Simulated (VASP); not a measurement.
# Fe (Im-3m) in VASP: further runs

The runs below take Fe through single point, with PBEsol.

All numbers are computed with VASP 6.6.1; they aren't measurements. Logs are shortened: lines on timing, memory, paths and dates and some standing lists are left out, and cuts for length are marked.

**1. The cell of the first run**

The structure is cubic, space group Im-3m (No. 229). Conventional cell: a = 2.892 Å, b = 2.892 Å, c = 2.892 Å, α = 90.00°, β = 90.00°, γ = 90.00°. Fe (site symmetry m-3m) has 14 Fe at 2.50 to 2.89 Å within 3.3 Å.

**2. Single point, PBEsol, collinear spin, ferromagnetic start**

INCAR

```
ALGO = Normal
EDIFF = 1E-6
ENCUT = 600
GGA = PS
GGA_COMPAT = F
ISIF = 2
ISMEAR = 0
ISPIN = 2
LASPH = T
LCHARG = F
LMAXMIX = 4
LORBIT = 11
LREAL = F
LWAVE = F
MAGMOM = 1.56
NBANDS = 14
NELM = 200
NUPDOWN = 1.56
PREC = Accurate
SIGMA = 0.1
```

KPOINTS

```
k-points
0
Gamma
  13 13 13
```

POSCAR

```
Fe
1.0
   -1.4460000000      1.4460000000      1.4460000000
    1.4460000000     -1.4460000000      1.4460000000
    1.4460000000      1.4460000000     -1.4460000000
Fe
1
Direct
    0.0000000000      0.0000000000      0.0000000000
```

Potentials or basis: VASP PAW PBE potentials, release 64 (Fe).

The run is started by

```
$ cat potpaw_PBE.64/Fe/POTCAR > POTCAR
$ mpirun -np 1 vasp_std > vasp.out
```

OUTCAR:

```text
EDIFF = 1E-6
   ENCUT = 600
   GGA = PS
   ISIF = 2
   ISMEAR = 0
   ISPIN = 2
   LASPH = T
   LORBIT = 11
   LREAL = F
   NELM = 200
   NUPDOWN = 1.56
   PREC = Accurate

 ion  position               nearest neighbor table
   1  0.000  0.000  0.000-

  LATTYP: Found a body centered cubic cell.
 ALAT       =     2.8920000000

  Lattice vectors:

 A1 = (  -1.4460000000,   1.4460000000,   1.4460000000)
 A2 = (   1.4460000000,  -1.4460000000,   1.4460000000)
 A3 = (   1.4460000000,   1.4460000000,  -1.4460000000)

Analysis of symmetry for initial positions (statically):
=====================================================================
 Subroutine PRICEL returns:
 Original cell was already a primitive cell.

 Routine SETGRP: Setting up the symmetry group for a
 body centered cubic supercell.

 Subroutine GETGRP returns: Found 48 space group operations
 (whereof 48 operations were pure point group operations)
 out of a pool of 48 trial point group operations.

The static configuration has the point symmetry O_h .

Analysis of symmetry for dynamics (positions and initial velocities):
=====================================================================
 Subroutine PRICEL returns:
 Original cell was already a primitive cell.

 Routine SETGRP: Setting up the symmetry group for a
 body centered cubic supercell.

 Subroutine GETGRP returns: Found 48 space group operations
 (whereof 48 operations were pure point group operations)
 out of a pool of 48 trial point group operations.

The dynamic configuration has the point symmetry O_h .

Analysis of structural, dynamic, and magnetic symmetry:
=====================================================================
 Subroutine PRICEL returns:
 Original cell was already a primitive cell.

 Routine SETGRP: Setting up the symmetry group for a
 body centered cubic supercell.

 Subroutine GETGRP returns: Found 48 space group operations
 (whereof 48 operations were pure point group operations)
 out of a pool of 48 trial point group operations.

The overall configuration has the point symmetry O_h .

 Subroutine INISYM returns: Found 48 space group operations
 (whereof 48 operations are pure point group operations),
 and found     1 'primitive' translations

----------------------------------------------------------------------------------------

                                     Primitive cell

  volume of cell :      12.0939

  direct lattice vectors                    reciprocal lattice vectors
    -1.446000000  1.446000000  1.446000000     0.000000000  0.345781466  0.345781466
     1.446000000 -1.446000000  1.446000000     0.345781466  0.000000000  0.345781466
     1.446000000  1.446000000 -1.446000000     0.345781466  0.345781466  0.000000000

  length of vectors
     2.504545468  2.504545468  2.504545468     0.489008839  0.489008839  0.489008839

  position of ions in fractional coordinates (direct lattice)
     0.000000000  0.000000000  0.000000000

  ion indices of the primitive-cell ions
   primitive index   ion index
                 1           1

----------------------------------------------------------------------------------------

 KPOINTS: k-points

Automatic generation of k-mesh.
 Grid dimensions read from file:
 generate k-points for:   13   13   13

 Generating k-lattice:

  Cartesian coordinates                     Fractional coordinates (reciprocal lattice)
     0.000000000  0.026598574  0.026598574     0.076923077  0.000000000  0.000000000
     0.026598574  0.000000000  0.026598574     0.000000000  0.076923077  0.000000000
     0.026598574  0.026598574  0.000000000     0.000000000  0.000000000  0.076923077

  Length of vectors
     0.037616065  0.037616065  0.037616065

  Shift w.r.t. Gamma in fractional coordinates (k-lattice)
     0.000000000  0.000000000  0.000000000

 Subroutine IBZKPT returns following result:
 ===========================================

 Found     84 irreducible k-points:

 Following reciprocal coordinates:
            Coordinates               Weight
  0.000000  0.000000  0.000000      1.000000
  0.076923  0.000000  0.000000     12.000000
  0.153846  0.000000  0.000000     12.000000
  0.230769  0.000000  0.000000     12.000000
  0.307692  0.000000  0.000000     12.000000
  0.384615  0.000000  0.000000     12.000000
[... 16 lines left out ...]
  0.153846  0.076923  0.076923     24.000000
  0.230769  0.076923  0.076923     24.000000
 [... further k-points ...]
   k-points           NKPTS =     84   k-points in BZ     NKDIM =     84   number of bands    NBANDS=     14
   number of dos      NEDOS =    301   number of ions     NIONS =      1
   total plane-waves  NPLWV =   8000
   dimension x,y,z NGX =    20 NGY =   20 NGZ =   20
   dimension x,y,z NGXF=    40 NGYF=   40 NGZF=   40
   ions per type =               1
   NGX,Y,Z   is equivalent  to a cutoff of  13.28, 13.28, 13.28 a.u.
   NGXF,Y,Z  is equivalent  to a cutoff of  26.55, 26.55, 26.55 a.u.
 SYSTEM =  unknown system
   PREC   = accura    normal or accurate (medium, high low for compatibility)
   ISTART =      0    job   : 0-new  1-cont  2-samecut
   ICHARG =      2    charge: 1-file 2-atom 10-const
   ISPIN  =      2    spin polarized calculation?
   LNONCOLLINEAR =      F non collinear calculations
   LSORBIT =      F    spin-orbit coupling
   LASPH  =      T    aspherical Exc in radial PAW
   ENCUT  =  600.0 eV  44.10 Ry    6.64 a.u.   5.00  5.00  5.00*2*pi/ulx,y,z
   NELM   =    200;   NELMIN=  2; NELMDL= -5     # of ELM steps
   EDIFF  = 0.1E-05   stopping-criterion for ELM
   LREAL  =      F    real-space projection
   EDIFFG = 0.1E-04   stopping-criterion for IOM
   NSW    =      0    number of steps for IOM
   IBRION =     -1    ionic relax: 0-MD 1-quasi-New 2-CG
   NFREE  =      0    steps in history (QN), initial steepest desc. (CG)
   ISIF   =      2    stress and relaxation
   ISYM   =      2    0-nonsym 1-usesym 2-fastsym
   POTIM  = 0.5000    time-step for ionic-motion
   TEBEG  =    0.0;   TEEND  =   0.0 temperature during run
   PSTRESS=    0.0 pullay stress
   NELECT =       8.0000    total number of electrons
   NUPDOWN=       1.5600    fix difference up-down
   EMIN   =  10.00;   EMAX   =-10.00  energy-range for DOS
   EFERMI =   0.00;   METHOD = LEGACY
   ISMEAR =     0;   SIGMA  =   0.10  broadening in eV -4-tet -1-fermi 0-gaus
   EFERMI_NEDOS =   21; number of points for ismear=-14 and -15
   IALGO  =     38    algorithm
   IMIX   =      4    mixing-type and parameters
     AMIX     =   0.40;   BMIX     =  1.00
     AMIX_MAG =   1.60;   BMIX_MAG =  1.00
  volume/ion in A,a.u.               =      12.09        81.61
  Fermi-wavevector in a.u.,A,eV,Ry     =   1.426428  2.695558 27.683733  2.034697
  Thomas-Fermi vector in A             =   2.546706
   LORBIT       =     11    0 simple, 1 ext, 2 COOP (PROOUT), +10 PAW based schemes
   GGA     = PS    functional components
   LHFCALC =     F    Hartree Fock is set to
   AEXX    =    0.0000 exact exchange contribution
   IVDW    =     0    specifies the selected vdW correction
   LEPSILON=     F    determine dielectric tensor
   LRPA    =     F    only Hartree local field effects (RPA)
 spin polarized calculation
 Gauss-broadening in eV      SIGMA  =   0.10
  energy-cutoff  :      600.00
  volume of cell :       12.09
 maximum number of plane-waves:       415
   NGX =  9   NGY =  9   NGZ =  9

 number of electron       7.9999995 magnetization       1.5599999

 Free energy of the ion-electron system (eV)
  ---------------------------------------------------
  ext. energy  EPLUGINS =         0.00000000
  ---------------------------------------------------
  free energy    TOTEN  =        -8.67514781 eV

  energy without entropy =       -8.66702879  energy(sigma->0) =       -8.67108830

 E-fermi :   5.4593     XC(G=0): -12.9474

 val. band max:        5.4588678222   @ k =  -0.3846   0.3846   0.3077
 cond. band min:       4.7785844851   @ k =  -0.3077   0.3846   0.1538
 fundamental gap:     -0.6802833372
 Fermi energy:         4.7546072951

 spin component 1

 k-point     1 :       0.0000    0.0000    0.0000
  band No.  band energies     occupation
      1      -3.0424      1.00000
      2       3.0824      1.00000
      3       3.0824      1.00000
      4       3.0824      1.00000
      5       4.0952      1.00000
      6       4.0952      1.00000
      7      29.4071      0.00000
      8      29.4071      0.00000
      9      29.4071      0.00000
     10      34.0856      0.00000
     11      34.0856      0.00000
     12      36.1398      0.00000
     13      36.1416      0.00000
     14      36.1905      0.00000
[... 375 lines left out ...]
 k-point    24 :       0.2308    0.0769    0.0769
  band No.  band energies     occupation
      1       0.2962      1.00000
      2       2.3093      1.00000
      3       2.6241      1.00000
      4       4.0827      1.00000
      5       4.1963      1.00000
      6       5.3133      0.00000
      7      17.8725      0.00000
      8      21.8843      0.00000
      9      23.4957      0.00000
     10      30.9767      0.00000
     11      34.6549      0.00000
     12      36.9297      0.00000
     13      38.7627      0.00000
     14      42.0079      0.00000

 [... further k-points ...]

 spin component 2

 k-point     1 :       0.0000    0.0000    0.0000
  band No.  band energies     occupation
      1      -2.9486      1.00000
      2       4.3278      1.00000
      3       4.3279      1.00000
      4       4.3279      1.00000
      5       6.2745      0.00000
      6       6.2746      0.00000
      7      29.2127      0.00000
      8      29.2127      0.00000
      9      29.2127      0.00000
     10      34.2958      0.00000
     11      34.2958      0.00000
     12      36.4901      0.00000
     13      36.4901      0.00000
     14      36.4904      0.00000
[... 375 lines left out ...]
 k-point    24 :       0.2308    0.0769    0.0769
  band No.  band energies     occupation
      1       0.5827      1.00000
      2       3.4496      1.00000
      3       3.7174      1.00000
      4       6.0784      0.00000
      5       6.3775      0.00000
      6       6.6026      0.00000
      7      18.3725      0.00000
      8      22.1532      0.00000
      9      23.9243      0.00000
     10      30.9733      0.00000
     11      35.0252      0.00000
     12      37.1007      0.00000
     13      38.9477      0.00000
     14      42.2960      0.00000

 [... further k-points ...]

------------------------ aborting loop because EDIFF is reached ----------------------------------------

  FORCE on cell =-STRESS in cart. coord.  units (eV):
  Direction    XX          YY          ZZ          XY          YZ          ZX
  --------------------------------------------------------------------------------------
  -------------------------------------------------------------------------------------
  Total       -2.1377608     -2.1377608     -2.1377608     -0.0000000     -0.0000000      0.0000000
  in kB     -283.2075419   -283.2075419   -283.2075419     -0.0000000     -0.0000000      0.0000000
  external PRESSURE =    -283.2075419 kB  Pullay stress =       0.0000000 kB

 VOLUME and BASIS-vectors are now :
 -----------------------------------------------------------------------------
  energy-cutoff  :      600.00
  volume of cell :       12.09
      direct lattice vectors                 reciprocal lattice vectors
    -1.446000000  1.446000000  1.446000000     0.000000000  0.345781466  0.345781466
     1.446000000 -1.446000000  1.446000000     0.345781466  0.000000000  0.345781466
     1.446000000  1.446000000 -1.446000000     0.345781466  0.345781466  0.000000000

 POSITION                                       TOTAL-FORCE (eV/Angst)
 -----------------------------------------------------------------------------------
      0.00000      0.00000      0.00000         0.000000      0.000000     -0.000000
 -----------------------------------------------------------------------------------
    total drift:                                0.000000     -0.000000      0.000000

  FREE ENERGIE OF THE ION-ELECTRON SYSTEM (eV)
  ---------------------------------------------------
  free  energy   TOTEN  =        -8.6751478076 eV

  energy  without entropy=       -8.6670287866  energy(sigma->0) =       -8.67108830

 total charge

# of ion       s       p       d       tot
------------------------------------------
    1        0.459   0.488   6.198   7.145

 magnetization (x)

# of ion       s       p       d       tot
------------------------------------------
    1       -0.013  -0.059   1.647   1.575
```

It took 28 s on 1 thread of Intel Xeon 8481C, shared host; peak memory 0.15 GiB.

What came out:

* Free energy: -8.6751 eV
* Pressure: -28.3 GPa
* Net moment: 1.56 μB per cell
* Site moments: Fe +1.57 μB
* Valence electrons inside the program's atomic spheres: Fe 7.14

Caveat: the cell stands under tension; the PAW data sets were made with another functional, which shifts forces and pressure a little; the total moment is fixed, so each spin has its own Fermi level and the state may be an excited one.

**3. Single point, PBEsol, collinear spin, ferromagnetic start**

INCAR

```
SYSTEM = Fe
ALGO = Normal
EDIFF = 1E-6
ENCUT = 600
GGA = PS
GGA_COMPAT = .False.
ISIF = 2
ISMEAR = 0
ISPIN = 2
LASPH = .True.
LCHARG = .True.
LELF = .True.
LMAXMIX = 4
LORBIT = 11
LREAL = .False.
LVHAR = .True.
LWAVE = .False.
MAGMOM = 0.4
NBANDS = 14
NELM = 200
PREC = Accurate
SIGMA = 0.1
```

KPOINTS

```
k-points
0
Gamma
  13 13 13
  0 0 0
```

POSCAR is that of step 2.

Potentials or basis: VASP PAW PBE potentials, release 64 (Fe).

The run is started by

```
$ cat potpaw_PBE.64/Fe/POTCAR > POTCAR
$ mpirun -np 1 vasp_std > vasp.out
```

Run time: 29 s. Hardware: 1 thread of Intel Xeon 8481C, shared host; peak memory 0.15 GiB.

Results (log left out):

* Free energy: -8.8335 eV
* Pressure: -18.1 GPa
* Net moment: 2.31 μB per cell
* Site moments: Fe +2.31 μB
* Valence electrons inside the program's atomic spheres: Fe 7.15

Levels at points of the mesh, in eV from the Fermi level:
Spin up:
```
           k point  band 1  band 2  band 3  band 4  band 5  band 6  band 7  band 8  band 9  band 10
(0.00, 0.00, 0.00)   -8.12   -2.19   -2.19   -2.19   -1.04   -1.04   24.36   24.36   24.36    29.07
```
Spin down:
| k point | band 1 | band 2 | band 3 | band 4 | band 5 | band 6 | band 7 | band 8 |
| --- | --- | --- | --- | --- | --- | --- | --- | --- |
| (0.00, 0.00, 0.00) | -7.88 | -0.13 | -0.13 | -0.13 | 1.69 | 1.69 | 24.22 | 24.22 |

Caveat: the cell stands under tension; the PAW data sets were made with another functional, which shifts forces and pressure a little.

**4. Single point, PBEsol, collinear spin, ferromagnetic start**

INCAR

```
PREC = Accurate ; ENCUT = 600
EDIFF = 1E-6 ; ISMEAR = 0
SIGMA = 0.1 ; LREAL = F
LASPH = T ; NELM = 200
ALGO = Normal ; ISIF = 2
LWAVE = F ; LCHARG = F
ISPIN = 2 ; MAGMOM = 1.04
LORBIT = 11 ; NUPDOWN = 1.04
LMAXMIX = 4 ; GGA = PS
NBANDS = 14 ; GGA_COMPAT = F
```

KPOINTS

```
Automatic mesh
0
Gamma
  13 13 13
```

POSCAR is that of step 3.

The run is started by

```
$ cat potpaw_PBE.64/Fe/POTCAR > POTCAR
$ mpirun -np 1 vasp_std > vasp.out
```

Wall time 33 s (1 thread of Intel Xeon 8481C, shared host); peak memory 0.15 GiB.

The run converged. Its results:

```yaml
Free_energy: -8.4845 eV
Pressure: -31.9 GPa
Net_moment: 1.04 μB per cell
Site_moments: Fe +1.06 μB
Valence_electrons_inside_the_program's_atomic_spheres: Fe 7.14
```

Caveat: the cell stands under tension; the PAW data sets were made with another functional, which shifts forces and pressure a little; the total moment is fixed, so each spin has its own Fermi level and the state may be an excited one.

**5. Single point, PBEsol, collinear spin, ferromagnetic start**

INCAR

```
SYSTEM = Fe
PREC = Accurate
ENCUT = 600
EDIFF = 1E-6
ISMEAR = 0
SIGMA = 0.1
LREAL = .FALSE.
LASPH = .TRUE.
NELM = 200
ALGO = Normal
ISIF = 2
LWAVE = .FALSE.
LCHARG = .TRUE.
ISPIN = 2
MAGMOM = 0.52
LORBIT = 11
NUPDOWN = 0.52
LMAXMIX = 4
GGA = PS
LELF = .TRUE.
LVHAR = .TRUE.
NBANDS = 14
GGA_COMPAT = .FALSE.
```

KPOINTS

```
regular mesh
0
G
  13 13 13
  0 0 0
```

POSCAR is that of step 4.

The run is started by

```
$ cat potpaw_PBE.64/Fe/POTCAR > POTCAR
$ mpirun -np 1 vasp_std > vasp.out
```

Run time: 33 s. Hardware: 1 thread of Intel Xeon 8481C, shared host; peak memory 0.15 GiB.

Results (log left out):

```
Free energy                                           : -8.3205 eV
Pressure                                              : -34.5 GPa
Net moment                                            : 0.52 μB per cell
Site moments                                          : Fe +0.53 μB
Valence electrons inside the program's atomic spheres : Fe 7.14
```

Caveat: the cell stands under tension; the PAW data sets were made with another functional, which shifts forces and pressure a little; the total moment is fixed, so each spin has its own Fermi level and the state may be an excited one.

**6. Summary**

```csv
fixed moment (μB),pressure (GPa),moment (μB)
1.56,-28.3,1.56
-,-18.1,2.31
1.04,-31.9,1.04
0.52,-34.5,0.52
```

Alike in all rows: task single point; level PBEsol; potentials or basis VASP PAW PBE potentials, release 64 (Fe); spin collinear, ferromagnetic start; cell as given; k mesh 13 × 13 × 13; cutoff (eV) 600; smearing gaussian 0.1 eV.

Caveats: the cell stands under tension; the PAW data sets were made with another functional, which shifts forces and pressure a little; the total moment is fixed, so each spin has its own Fermi level and the state may be an excited one (at least some runs).

Total energies depend on the potentials used, so only differences within one code and one set of settings carry meaning.
